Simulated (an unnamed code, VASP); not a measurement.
## Cu in VASP and in the unnamed code

```
Cu
1.0
    -1.44509    1.44509    1.36001
     1.44509   -1.44509    1.36001
     1.44509    1.44509   -1.36001
Cu
1
Direct
  0.00000 0.00000 0.00000
```

Alike in both runs: task relaxation of cell and atoms; functional PBEsol; k mesh 24 × 24 × 24; occupations fermi-dirac, width 0.15 eV; no spin polarisation.

|  | VASP | unnamed code |
| --- | --- | --- |
| version | VASP 6.6.1 | unnamed code |
| potentials or method | VASP PAW PBE potentials, release 64 (Cu) | scalar-relativistic, plane waves, PAW |
| plane-wave cutoff (eV) | 590 | 420 |
| valence electrons in the cell | 11 | 19 |

|  | VASP | unnamed code | unnamed code less VASP |
| --- | --- | --- | --- |
| gap on the k mesh at the Fermi level, each at its own relaxed structure (eV) | none | none | - |
| relaxed volume (Å³/atom) | 11.42 | 11.37 | -0.057 |
| relaxed length of the cell vector where the two differ most in proportion (Å) | 2.459 | 2.455 | -0.0040 |

VASP's potentials were made for PBE, not for PBEsol. A gap of «none» marks a metal or a gap that the smearing closes. VASP's potentials hold 11 valence electrons a cell and the unnamed code's 19, so a difference there can come from the potentials and not from the codes.

Time and hardware:

- unnamed code: 53 s of wall time on 1 thread of an Arm Neoverse V2, started by `dft run input.yaml --threads 1 --pin off --max-ram 3072MiB --backend cpu --events-out ev --progress --plain --runs-dir out`.

Each run was timed once on a shared host, so it is rough. The unnamed code's time covers its whole relaxation, of 6 steps. The unnamed code was a development build. These times show the scale of the cost.
